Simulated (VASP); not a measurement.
# CoGe (P2_13) in VASP: a series of runs

Runs on CoGe. Level: LDA. Tasks: single point.

All numbers are computed with VASP 6.6.1; they aren't measurements. Logs are shortened: lines on timing, memory, paths and dates and some standing lists are left out, and cuts for length are marked.

## (1) The cell of the first run

The structure is cubic, space group P2_13 (No. 198). The conventional cell has a = 4.579 Å, b = 4.579 Å, c = 4.579 Å, α = 90.00°, β = 90.00°, γ = 90.00°. Co (site symmetry 3) has 7 Ge at 2.36 to 2.57 Å and 6 Co at 2.81 Å within 3.1 Å. Ge (site symmetry 3) has 7 Co at 2.36 to 2.57 Å and 6 Ge at 2.84 Å within 3.1 Å.

## (2) Single point, LDA

Input file INCAR:

```
SYSTEM = CoGe
ALGO = Normal ; EDIFF = 1E-6
ENCUT = 600 ; GGA = CA
GGA_COMPAT = .False. ; ISIF = 2
ISMEAR = 0 ; LASPH = .True.
LCHARG = .False. ; LREAL = .False.
LWAVE = .False. ; NBANDS = 56
NELM = 120 ; PREC = Accurate
SIGMA = 0.1
```

Input file KPOINTS:

```
k-points
0
Gamma
  4 4 4
  0 0 0
```

Input file POSCAR:

```
CoGe
1.0
    4.5794746600      0.0000000000      0.0000000000
    0.0000000000      4.5794746600      0.0000000000
    0.0000000000      0.0000000000      4.5794746600
Co Ge
4 4
Direct
    0.1368306200      0.1368306200      0.1368306200
    0.3631693800      0.8631693800      0.6368306200
    0.6368306200      0.3631693800      0.8631693800
    0.8631693800      0.6368306200      0.3631693800
    0.8398082100      0.8398082100      0.8398082100
    0.6601917900      0.1601917900      0.3398082100
    0.3398082100      0.6601917900      0.1601917900
    0.1601917900      0.3398082100      0.6601917900
```

Potentials or basis: VASP PAW LDA potentials, release 64 (Co, Ge_d).

Launch:

```console
> cat potpaw_LDA.64/Co/POTCAR potpaw_LDA.64/Ge_d/POTCAR > POTCAR
> mpirun -np 1 vasp_std > vasp.out
```

OUTCAR:

```text
SYSTEM = CoGe
   EDIFF = 1E-6
   ENCUT = 600
   GGA = CA
   ISIF = 2
   ISMEAR = 0
   LASPH = .True.
   LREAL = .False.
   NELM = 120
   PREC = Accurate

 ion  position               nearest neighbor table
   1  0.137  0.137  0.137-   5 2.36   6 2.37   7 2.37   8 2.37   6 2.57   7 2.57   8 2.57   3 2.81
                             4 2.81   2 2.81   2 2.81   4 2.81   3 2.81
   2  0.363  0.863  0.637-   6 2.36   5 2.37   7 2.37   8 2.37   5 2.57   8 2.57   7 2.57   1 2.81
                             1 2.81   3 2.81   3 2.81   4 2.81   4 2.81
   3  0.637  0.363  0.863-   7 2.36   6 2.37   5 2.37   8 2.37   8 2.57   6 2.57   5 2.57   1 2.81
                             4 2.81   2 2.81   2 2.81   4 2.81   1 2.81
   4  0.863  0.637  0.363-   8 2.36   6 2.37   7 2.37   5 2.37   7 2.57   5 2.57   6 2.57   1 2.81
                             3 2.81   2 2.81   1 2.81   2 2.81   3 2.81
   5  0.840  0.840  0.840-   1 2.36   2 2.37   3 2.37   4 2.37   2 2.57   3 2.57   4 2.57   6 2.84
                             7 2.84   8 2.84   6 2.84   8 2.84   7 2.84
   6  0.660  0.160  0.340-   2 2.36   1 2.37   3 2.37   4 2.37   1 2.57   4 2.57   3 2.57   8 2.84
                             5 2.84   5 2.84   7 2.84   7 2.84   8 2.84
   7  0.340  0.660  0.160-   3 2.36   2 2.37   1 2.37   4 2.37   4 2.57   2 2.57   1 2.57   8 2.84
                             5 2.84   8 2.84   6 2.84   6 2.84   5 2.84
   8  0.160  0.340  0.660-   4 2.36   2 2.37   3 2.37   1 2.37   3 2.57   1 2.57   2 2.57   7 2.84
                             5 2.84   7 2.84   5 2.84   6 2.84   6 2.84

  LATTYP: Found a simple cubic cell.
 ALAT       =     4.5794746600

  Lattice vectors:

 A1 = (   4.5794746600,   0.0000000000,   0.0000000000)
 A2 = (   0.0000000000,   4.5794746600,   0.0000000000)
 A3 = (   0.0000000000,   0.0000000000,   4.5794746600)

Analysis of symmetry for initial positions (statically):
=====================================================================
 Subroutine PRICEL returns:
 Original cell was already a primitive cell.

 Routine SETGRP: Setting up the symmetry group for a
 simple cubic supercell.

 Subroutine GETGRP returns: Found 12 space group operations
 (whereof  3 operations were pure point group operations)
 out of a pool of 48 trial point group operations.

The static configuration has the point symmetry C_3 .
 The point group associated with its full space group is T   .

Analysis of symmetry for dynamics (positions and initial velocities):
=====================================================================
 Subroutine PRICEL returns:
 Original cell was already a primitive cell.

 Routine SETGRP: Setting up the symmetry group for a
 simple cubic supercell.

 Subroutine GETGRP returns: Found 12 space group operations
 (whereof  3 operations were pure point group operations)
 out of a pool of 48 trial point group operations.

The dynamic configuration has the point symmetry C_3 .
 The point group associated with its full space group is T   .

 Subroutine INISYM returns: Found 12 space group operations
 (whereof  3 operations are pure point group operations),
 and found     1 'primitive' translations

----------------------------------------------------------------------------------------

                                     Primitive cell

  volume of cell :      96.0389

  direct lattice vectors                    reciprocal lattice vectors
     4.579474660  0.000000000  0.000000000     0.218365659  0.000000000  0.000000000
     0.000000000  4.579474660  0.000000000     0.000000000  0.218365659  0.000000000
     0.000000000  0.000000000  4.579474660     0.000000000  0.000000000  0.218365659

  length of vectors
     4.579474660  4.579474660  4.579474660     0.218365659  0.218365659  0.218365659

  position of ions in fractional coordinates (direct lattice)
     0.136830620  0.136830620  0.136830620
     0.363169380  0.863169380  0.636830620
     0.636830620  0.363169380  0.863169380
     0.863169380  0.636830620  0.363169380
     0.839808210  0.839808210  0.839808210
     0.660191790  0.160191790  0.339808210
     0.339808210  0.660191790  0.160191790
     0.160191790  0.339808210  0.660191790

  ion indices of the primitive-cell ions
   primitive index   ion index
                 1           1
                 2           2
                 3           3
                 4           4
                 5           5
                 6           6
                 7           7
                 8           8

----------------------------------------------------------------------------------------

 KPOINTS: k-points

Automatic generation of k-mesh.
 Grid dimensions read from file:
 generate k-points for:    4    4    4

 Generating k-lattice:

  Cartesian coordinates                     Fractional coordinates (reciprocal lattice)
     0.054591415  0.000000000  0.000000000     0.250000000  0.000000000  0.000000000
     0.000000000  0.054591415  0.000000000     0.000000000  0.250000000  0.000000000
     0.000000000  0.000000000  0.054591415     0.000000000  0.000000000  0.250000000

  Length of vectors
     0.054591415  0.054591415  0.054591415

  Shift w.r.t. Gamma in fractional coordinates (k-lattice)
     0.000000000  0.000000000  0.000000000

 Subroutine IBZKPT returns following result:
 ===========================================

 Found     11 irreducible k-points:

 Following reciprocal coordinates:
            Coordinates               Weight
  0.000000  0.000000  0.000000      1.000000
  0.250000  0.000000  0.000000      6.000000
  0.500000  0.000000  0.000000      3.000000
  0.250000  0.250000  0.000000     12.000000
  0.500000  0.250000  0.000000      6.000000
 -0.250000  0.500000  0.000000      6.000000
  0.500000  0.500000  0.000000      3.000000
  0.250000  0.250000  0.250000      8.000000
  0.500000  0.250000  0.250000     12.000000
  0.500000  0.500000  0.250000      6.000000
  0.500000  0.500000  0.500000      1.000000
   k-points           NKPTS =     11   k-points in BZ     NKDIM =     11   number of bands    NBANDS=     56
   number of dos      NEDOS =    301   number of ions     NIONS =      8
   total plane-waves  NPLWV =  64000
   dimension x,y,z NGX =    40 NGY =   40 NGZ =   40
   dimension x,y,z NGXF=    80 NGYF=   80 NGZF=   80
   ions per type =               4   4
   NGX,Y,Z   is equivalent  to a cutoff of  14.52, 14.52, 14.52 a.u.
   NGXF,Y,Z  is equivalent  to a cutoff of  29.04, 29.04, 29.04 a.u.
 SYSTEM =  CoGe
   PREC   = accura    normal or accurate (medium, high low for compatibility)
   ISTART =      0    job   : 0-new  1-cont  2-samecut
   ICHARG =      2    charge: 1-file 2-atom 10-const
   ISPIN  =      1    spin polarized calculation?
   LNONCOLLINEAR =      F non collinear calculations
   LSORBIT =      F    spin-orbit coupling
   LASPH  =      T    aspherical Exc in radial PAW
   ENCUT  =  600.0 eV  44.10 Ry    6.64 a.u.   9.15  9.15  9.15*2*pi/ulx,y,z
   NELM   =    120;   NELMIN=  2; NELMDL= -5     # of ELM steps
   EDIFF  = 0.1E-05   stopping-criterion for ELM
   LREAL  =      F    real-space projection
   EDIFFG = 0.1E-04   stopping-criterion for IOM
   NSW    =      0    number of steps for IOM
   IBRION =     -1    ionic relax: 0-MD 1-quasi-New 2-CG
   NFREE  =      0    steps in history (QN), initial steepest desc. (CG)
   ISIF   =      2    stress and relaxation
   ISYM   =      2    0-nonsym 1-usesym 2-fastsym
   POTIM  = 0.5000    time-step for ionic-motion
   TEBEG  =    0.0;   TEEND  =   0.0 temperature during run
   PSTRESS=    0.0 pullay stress
   NELECT =      92.0000    total number of electrons
   NUPDOWN=      -1.0000    fix difference up-down
   EMIN   =  10.00;   EMAX   =-10.00  energy-range for DOS
   EFERMI =   0.00;   METHOD = LEGACY
   ISMEAR =     0;   SIGMA  =   0.10  broadening in eV -4-tet -1-fermi 0-gaus
   EFERMI_NEDOS =   21; number of points for ismear=-14 and -15
   IALGO  =     38    algorithm
   IMIX   =      4    mixing-type and parameters
     AMIX     =   0.40;   BMIX     =  1.00
     AMIX_MAG =   1.60;   BMIX_MAG =  1.00
  volume/ion in A,a.u.               =      12.00        81.01
  Fermi-wavevector in a.u.,A,eV,Ry     =   1.613820  3.049678 35.435220  2.604415
  Thomas-Fermi vector in A             =   2.708828
   LORBIT       =      0    0 simple, 1 ext, 2 COOP (PROOUT), +10 PAW based schemes
   GGA     = CA    functional components
   LHFCALC =     F    Hartree Fock is set to
   AEXX    =    0.0000 exact exchange contribution
   IVDW    =     0    specifies the selected vdW correction
   LEPSILON=     F    determine dielectric tensor
   LRPA    =     F    only Hartree local field effects (RPA)
 non-spin polarized calculation
 Gauss-broadening in eV      SIGMA  =   0.10
  energy-cutoff  :      600.00
  volume of cell :       96.04
 maximum number of plane-waves:      3220
 NGX is ok and might be reduce to    40

 number of electron      92.0000037 magnetization

 Free energy of the ion-electron system (eV)
  ---------------------------------------------------
  ext. energy  EPLUGINS =         0.00000000
  ---------------------------------------------------
  free energy    TOTEN  =       -56.04859403 eV

  energy without entropy =      -56.03900421  energy(sigma->0) =      -56.04379912

 E-fermi :  10.3872     XC(G=0): -13.5966

 val. band max:       10.3768555019   @ k =   0.5000   0.5000   0.0000
 cond. band min:      10.5269246857   @ k =   0.5000   0.5000   0.2500
 fundamental gap:      0.1500691838
 Fermi energy:        10.3871977719

 k-point     1 :       0.0000    0.0000    0.0000
  band No.  band energies     occupation
      1     -14.5415      2.00000
      2     -14.5415      2.00000
      3     -14.5415      2.00000
      4     -14.4981      2.00000
      5     -14.4981      2.00000
      6     -14.4981      2.00000
[... 638 lines left out ...]
     55      15.9483      0.00000
     56      15.9483      0.00000

------------------------ aborting loop because EDIFF is reached ----------------------------------------

  FORCE on cell =-STRESS in cart. coord.  units (eV):
  Direction    XX          YY          ZZ          XY          YZ          ZX
  --------------------------------------------------------------------------------------
  -------------------------------------------------------------------------------------
  Total       -3.8020336     -3.8020336     -3.8020336      0.0000000      0.0000000     -0.0000000
  in kB      -63.4277865    -63.4277865    -63.4277865      0.0000000      0.0000000     -0.0000000
  external PRESSURE =     -63.4277865 kB  Pullay stress =       0.0000000 kB

 VOLUME and BASIS-vectors are now :
 -----------------------------------------------------------------------------
  energy-cutoff  :      600.00
  volume of cell :       96.04
      direct lattice vectors                 reciprocal lattice vectors
     4.579474660  0.000000000  0.000000000     0.218365659  0.000000000  0.000000000
     0.000000000  4.579474660  0.000000000     0.000000000  0.218365659  0.000000000
     0.000000000  0.000000000  4.579474660     0.000000000  0.000000000  0.218365659

 POSITION                                       TOTAL-FORCE (eV/Angst)
 -----------------------------------------------------------------------------------
      0.62661      0.62661      0.62661        -0.024681     -0.024681     -0.024681
      1.66312      3.95286      2.91635         0.024681      0.024681     -0.024681
      2.91635      1.66312      3.95286        -0.024681      0.024681      0.024681
      3.95286      2.91635      1.66312         0.024681     -0.024681      0.024681
      3.84588      3.84588      3.84588        -0.037265     -0.037265     -0.037265
      3.02333      0.73359      1.55614         0.037265      0.037265     -0.037265
      1.55614      3.02333      0.73359        -0.037265      0.037265      0.037265
      0.73359      1.55614      3.02333         0.037265     -0.037265      0.037265
 -----------------------------------------------------------------------------------
    total drift:                               -0.000000      0.000000     -0.000000

  FREE ENERGIE OF THE ION-ELECTRON SYSTEM (eV)
  ---------------------------------------------------
  free  energy   TOTEN  =       -56.0485940324 eV

  energy  without entropy=      -56.0390042058  energy(sigma->0) =      -56.04379912
```

It took 85 s on 1 thread of Intel Xeon 8481C, shared host; peak memory 0.23 GiB.

What came out:

| Item | Value |
| --- | --- |
| Free energy | -56.0486 eV |
| Pressure | -6.3 GPa |
| Largest force | 0.065 eV/Å |
| Band gap on the k mesh | zero (bands 46 and 47 overlap by 0.23 eV) |

Forces on the atoms (eV/Å):
```
Co  -0.025 -0.025 -0.025
Co   0.025  0.025 -0.025
Co  -0.025  0.025  0.025
Co   0.025 -0.025  0.025
Ge  -0.037 -0.037 -0.037
Ge   0.037  0.037 -0.037
Ge  -0.037  0.037  0.037
Ge   0.037 -0.037  0.037
```

Caveat: the cell stands under tension; the run has no spin polarisation. Spin polarisation is off, so any magnetic state and its effect on volume and gap are missing.

[end of part 1 of 2]

The gap in the log of VASP goes by the Fermi energy; the results here count the filled bands.